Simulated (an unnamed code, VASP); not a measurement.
# TiB2: VASP beside the unnamed code

```xyz
3
Lattice="2.9943 0.0000 0.0000 -1.4972 2.5932 0.0000 0.0000 0.0000 3.1598" Properties=species:S:1:pos:R:3 pbc="T T T"
Ti    0.0000    0.0000    0.0000
B     0.0000    1.7288    1.5799
B     1.4972    0.8644    1.5799
```

Alike in both runs: functional LDA; k mesh 18 × 18 × 14; occupations fermi-dirac, width 0.15 eV; no spin polarisation.

The unnamed code relaxed the structure, and its values are those at the end. VASP's run is a single point on that final structure, the one shown.

|  | VASP | unnamed code |
| --- | --- | --- |
| version | VASP 6.6.1 | unnamed code |
| potentials or method | VASP PAW LDA potentials, release 64 (Ti_sv, B), cutoff 520 eV | scalar-relativistic, plane waves, PAW |
| valence electrons in the cell | 18 | 18 |

```tsv
	VASP	unnamed code	unnamed code less VASP
gap on the k mesh at the Fermi level (eV)	none	none	-
pressure (GPa)	0.6	0.0	-0.64
```

LDA's correlation is that of Perdew and Zunger in VASP and of Perdew and Wang (1992) in the unnamed code. A gap of «none» marks a metal or a gap that the smearing closes.

How long it took:

- unnamed code: 3.9 s of wall time on 4 threads of an Intel Xeon 6975P-C (Granite Rapids), started by `dft run input.yaml --threads 4 --pin off --max-ram 10240MiB --backend cpu --events-out ev --progress --plain --runs-dir out`.

Each run was timed once on a host shared with other jobs, which can slow it. The unnamed code's time covers its whole relaxation, of 4 steps. The unnamed code was a development build.
